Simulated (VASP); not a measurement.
# NbC (Fm-3m) in VASP: notebook, part 2 of 2

VASP 6.6.1. Earlier steps stand in the parts before.

### 4 Vibrations by perturbation theory, PBEsol

This run uses another cell than the first one, of 11.38 Å³/atom.

INCAR

```
PREC = Accurate
ENCUT = 600
EDIFF = 1E-8
ISMEAR = 1
SIGMA = 0.05
LREAL = F
LASPH = T
NELM = 120
ALGO = Normal
ISIF = 2
LWAVE = F
LCHARG = F
GGA = PS
NBANDS = 16
IBRION = 8
NSW = 1
GGA_COMPAT = F
```

KPOINTS

```
regular mesh
0
Gamma
  9 9 9
```

POSCAR

```
NbC
1.0
    0.0000000000      2.2493487756      2.2493487756
    2.2493487756      0.0000000000      2.2493487756
    2.2493487756      2.2493487756      0.0000000000
Nb C
1 1
Direct
    0.0000000000      0.0000000000      0.0000000000
    0.5000000000      0.5000000000      0.5000000000
```

Potentials or basis: VASP PAW PBE potentials, release 64 (Nb_sv, C).

Started as:

```sh
cat potpaw_PBE.64/Nb_sv/POTCAR potpaw_PBE.64/C/POTCAR > POTCAR
mpirun -np 1 vasp_std > vasp.out
```

OUTCAR:

```text
PREC = Accurate
   ENCUT = 600
   EDIFF = 1E-8
   ISMEAR = 1
   LREAL = F
   LASPH = T
   NELM = 120
   ISIF = 2
   GGA = PS
   IBRION = 8
   NSW = 1

 ion  position               nearest neighbor table
   1  0.000  0.000  0.000-   2 2.25   2 2.25   2 2.25   2 2.25   2 2.25   2 2.25
   2  0.500  0.500  0.500-   1 2.25   1 2.25   1 2.25   1 2.25   1 2.25   1 2.25

  LATTYP: Found a face centered cubic cell.
 ALAT       =     4.4986975512

  Lattice vectors:

 A1 = (   0.0000000000,   2.2493487756,   2.2493487756)
 A2 = (   2.2493487756,   0.0000000000,   2.2493487756)
 A3 = (   2.2493487756,   2.2493487756,   0.0000000000)

Analysis of symmetry for initial positions (statically):
=====================================================================
 Subroutine PRICEL returns:
 Original cell was already a primitive cell.

 Routine SETGRP: Setting up the symmetry group for a
 face centered cubic supercell.

[... 684 lines left out ...]

 INTERNAL STRAIN TENSOR  FOR ION    2  DIRECTION 1   (eV/Angst):
 -----------------------------------------------------------------------------
    -0.00392  0.00000 -0.00000
    -0.00000  0.00296 -0.00000
     0.00000 -0.00000  0.00296

 INTERNAL STRAIN TENSOR FOR ION    2 for displacements in x,y,z  (eV/Angst):
          X           Y           Z          XY          YZ          ZX
  --------------------------------------------------------------------------------
  x     0.00000     0.00000     0.00000     0.00000     0.00000     0.00000
  y     0.00000     0.00000     0.00000     0.00000     0.00000     0.00000
  z     0.00000     0.00000     0.00000     0.00000     0.00000     0.00000

 SECOND DERIVATIVES (NOT SYMMETRIZED)
 ------------------------------------
               1X          1Y          1Z          2X          2Y          2Z
  1X    -9.715643    0.000000    0.000000    9.715643    0.000000    0.000000
  1Y     0.000000   -9.715643    0.000000    0.000000    9.715643    0.000000
  1Z     0.000000    0.000000   -9.715643    0.000000    0.000000    9.715643
  2X     9.714245    0.000000    0.000000   -9.714245    0.000000    0.000000
  2Y     0.000000    9.714245    0.000000    0.000000   -9.714245    0.000000
  2Z     0.000000    0.000000    9.714245    0.000000    0.000000   -9.714245

 Eigenvectors and eigenvalues of the dynamical matrix
 ----------------------------------------------------

   1 f  =   14.940641 THz    93.874817 2PiTHz  498.366142 cm-1    61.789499 meV
             X         Y         Z           dx          dy          dz
      0.000000  0.000000  0.000000     0.000000    0.338365    0.000000
      2.249349  2.249349  2.249349     0.000000   -0.941015    0.000000
[... 21 lines left out ...]
   6 f/i=    0.000342 THz     0.002150 2PiTHz    0.011414 cm-1     0.001415 meV
             X         Y         Z           dx          dy          dz
      0.000000  0.000000  0.000000     0.000000   -0.941015    0.000000
      2.249349  2.249349  2.249349     0.000000   -0.338365    0.000000

--------------------------------------------------------------------------------------------------------

 ELASTIC MODULI CONTR FROM IONIC RELAXATION (kBar)
 Direction    XX          YY          ZZ          XY          YZ          ZX
 --------------------------------------------------------------------------------
 XX           0.0000      0.0000      0.0000      0.0000      0.0000      0.0000
 YY           0.0000      0.0000      0.0000      0.0000      0.0000      0.0000
 ZZ           0.0000      0.0000      0.0000      0.0000      0.0000      0.0000
 XY           0.0000      0.0000      0.0000      0.0000      0.0000      0.0000
 YZ           0.0000      0.0000      0.0000      0.0000      0.0000      0.0000
 ZX           0.0000      0.0000      0.0000      0.0000      0.0000      0.0000
 --------------------------------------------------------------------------------
```

OSZICAR:

```text
N       E                     dE             d eps       ncg     rms          rms(c)
DAV:   1     0.146802493947E+03    0.14680E+03   -0.96578E+03  1120   0.120E+03
DAV:   2    -0.188717299242E+02   -0.16567E+03   -0.15684E+03  1336   0.387E+02
[... 66 lines left out ...]
RMM:   8    -0.118478248171E+00    0.61284E-06   -0.12585E-07  5487   0.145E-03    0.139E-04
RMM:   9    -0.118477565930E+00    0.68224E-06   -0.24729E-08  5549   0.610E-04    0.346E-05
RMM:  10    -0.118477682778E+00   -0.11685E-06   -0.43311E-09  5323   0.254E-04    0.664E-06
RMM:  11    -0.118477667361E+00    0.15417E-07   -0.13684E-09  5437   0.119E-04    0.497E-06
RMM:  12    -0.118477647043E+00    0.20318E-07   -0.55631E-10  5488   0.570E-05    0.620E-07
RMM:  13    -0.118477648375E+00   -0.13317E-08   -0.36913E-10  5482   0.331E-05    0.484E-07
 Linear response finished
```

stdout:

```text
POSCAR found type information on POSCAR NbC
 POSCAR found :  2 types and       2 ions
 scaLAPACK will be used
 -----------------------------------------------------------------------------
|                                                                             |
|                                                                             |
|     You enforced a specific xc type in the INCAR file but a different       |
|     I HOPE YOU KNOW WHAT YOU ARE DOING!                                     |
|                                                                             |
 -----------------------------------------------------------------------------

 LDA part: xc-table for (Slater+PW92), standard interpolation
 POSCAR, INCAR and KPOINTS ok, starting setup
 FFT: planning ... GRIDC
 FFT: planning ... GRID_SOFT
 FFT: planning ... GRID
 WAVECAR not read
 entering main loop
 Linear response reoptimize wavefunctions to high precision
 Linear response DOF=           2
 Linear response progress:
 first order change of Fermi-energy   0.25432E-03
 force on displaced ion       1 direction 1 :  -9.716   0.000   0.000
 Linear response progress:
 first order change of Fermi-energy   0.16806E-03
 force on displaced ion       2 direction 1 :  -9.714   0.000   0.000
 Linear response finished
```

It took 8.3 min on 1 thread of Intel Xeon 8259CL, shared host; peak memory 0.24 GiB.

What came out:

```yaml
Highest_phonon_frequency_at_Γ: 498 cm⁻¹
```

Phonon frequencies in cm⁻¹ (negative: imaginary):
```csv
q point,frequencies
"(0.000, 0.000, 0.000)",0 0 0 498 498 498
```

Caveat: the cell stands under pressure or tension, which shifts response properties; the PAW data sets were made with another functional, which shifts forces and pressure a little.
